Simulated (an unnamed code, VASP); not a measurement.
## SrCdCl4: VASP beside the unnamed code

```xyz
12
Lattice="2.0575 -3.5616 0.0011 -6.1843 -3.5685 0.0066 0.0075 0.0081 -11.4711" Properties=species:S:1:pos:R:3 pbc="T T T"
Sr   -4.1167   -7.1211  -11.4484
Sr   -2.0513   -3.5568  -11.4903
Cd   -6.1845   -3.5634   -5.7184
Cd   -2.0634   -3.5622   -5.7340
Cl   -4.1327   -4.7593   -1.5519
Cl    0.0121   -4.7445   -1.5671
Cl   -2.0430   -5.9263   -9.9162
Cl   -0.0038   -2.3737   -9.9068
Cl   -4.1293   -4.7509   -7.0311
Cl   -0.0027   -4.7519   -7.0343
Cl   -2.0626   -5.9327   -4.4202
Cl    0.0006   -2.3734   -4.4245
```

Change from the starting cell: cell x2, atoms moved at random (sigma 0.15 Å) and cell strained at random (1.5 %), then relaxed without symmetry.

Alike in both runs: functional PBE; dispersion D3(BJ); k mesh 4 × 2 × 1; occupations gaussian, width 0.1 eV; no spin polarisation.

The unnamed code relaxed the structure, and its values are those at the end. VASP's run is a single point on that final structure, the one shown.

|  | VASP | unnamed code |
| --- | --- | --- |
| version | VASP 6.6.1 | unnamed code |
| potentials or method | VASP PAW PBE potentials, release 64 (Sr_sv, Cd, Cl), cutoff 520 eV | scalar-relativistic, plane waves, PAW |
| valence electrons in the cell | 100 | 116 |

```csv
,VASP,unnamed code,unnamed code less VASP
gap on the k mesh at the Fermi level (eV),3.38,3.39,+0.007
least direct gap on the mesh (eV),3.38,3.39,+0.007
pressure (GPa),0.1,0.0,-0.13
rms of the force components (eV/Å),0.013,0.002,-0.0113
```

VASP's potentials hold 100 valence electrons a cell and the unnamed code's 116, so a difference there can come from the potentials and not from the codes.

The k mesh is coarse, so the values compare programs but aren't converged.

Run times:

- unnamed code: 148 s of wall time on 1 thread of an Intel Xeon at 2.5 GHz (Skylake/Cascade Lake), started by `dft run input.yaml --threads 1 --pin off --max-ram 2560MiB --backend cpu --events-out ev --progress --plain --runs-dir out`.

Each run was timed once on a host shared with other jobs, which can slow it. The unnamed code's time covers its whole relaxation, of 7 steps. The unnamed code was a development build.
